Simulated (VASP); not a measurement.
Set up this calculation in VASP 6.6.1, as the native input.

- Task: single point
- Functional: PBE
- Dispersion: D3(BJ)
- Potentials or basis: VASP PAW PBE potentials, release 64 (In_d, Sb)
- Cutoff: 400 eV
- k mesh: 6 × 6 × 1
- Occupations: gaussian, width 0.05 eV
- Spin: no spin polarisation
- Dipole correction: yes
- Further INCAR settings: ALGO = Normal; EDIFF = 1e-06; NBANDS = 26; NELMDL = -8

The structure of InSb lies in POSCAR:

```
InSb
1.0
    4.6453220953      0.0000000000      0.0000000000
   -2.3226610477      4.0229669433      0.0000000000
    0.0000000000      0.0000000000     19.0491157136
In Sb
2 2
Direct
    0.3333333333      0.6666666667      0.2768925307
    0.0000000000      1.8888888889      0.5170379487
    0.6666666667      0.3333333333      0.2362314381
    0.3333333333      1.5555555556      0.4763768562
```

This cell differs from its parent crystal: layers slid over each other.

These files were run (other wordings do the same):

INCAR

```
SYSTEM = InSb
ALGO     = Normal         ! electronic algorithm
DIPOL    = 0.5 0.5 0.377
EDIFF    = 1E-6           ! SCF threshold, eV
ENCUT    = 400            ! plane-wave cutoff, eV
GGA      = PE             ! functional
GGA_COMPAT= .False.      
IDIPOL   = 3            
ISIF     = 2              ! what is computed and relaxed
ISMEAR   = 0              ! smearing method
IVDW     = 12             ! dispersion correction
LASPH    = .True.         ! aspherical terms in the spheres
LCHARG   = .True.         ! write CHGCAR
LDIPOL   = .True.       
LELF     = .True.         ! ELF
LREAL    = .False.        ! projectors in reciprocal space
LVACPOTAV= .True.       
LVHAR    = .True.       
LWAVE    = .False.        ! write WAVECAR
NBANDS   = 26             ! bands
NELM     = 120            ! most SCF steps
NELMDL   = -8           
PREC     = Accurate       ! precision mode
SIGMA    = 0.05           ! smearing width, eV
```

KPOINTS

```
k-points
0
Gamma
  6 6 1
  0 0 0
```

Potentials or basis: VASP PAW PBE potentials, release 64 (In_d, Sb).

Launch:

```sh
$ cat potpaw_PBE.64/In_d/POTCAR potpaw_PBE.64/Sb/POTCAR > POTCAR
$ mpirun -np 1 vasp_std > vasp.out
```

Results of the run:

* Largest force: 0.355 eV/Å
* Band gap on the k mesh: 0.06 eV
* Dispersion energy per atom: -0.194 eV

Caveat: the cell differs from its parent crystal (layers slid over each other); spin-orbit coupling is left out, which moves the levels of the heavy elements.

It took 2 min on 1 thread of AMD EPYC 9R45 96-Core Processor (Zen 5) (shared host), peak memory 0.36 GiB.
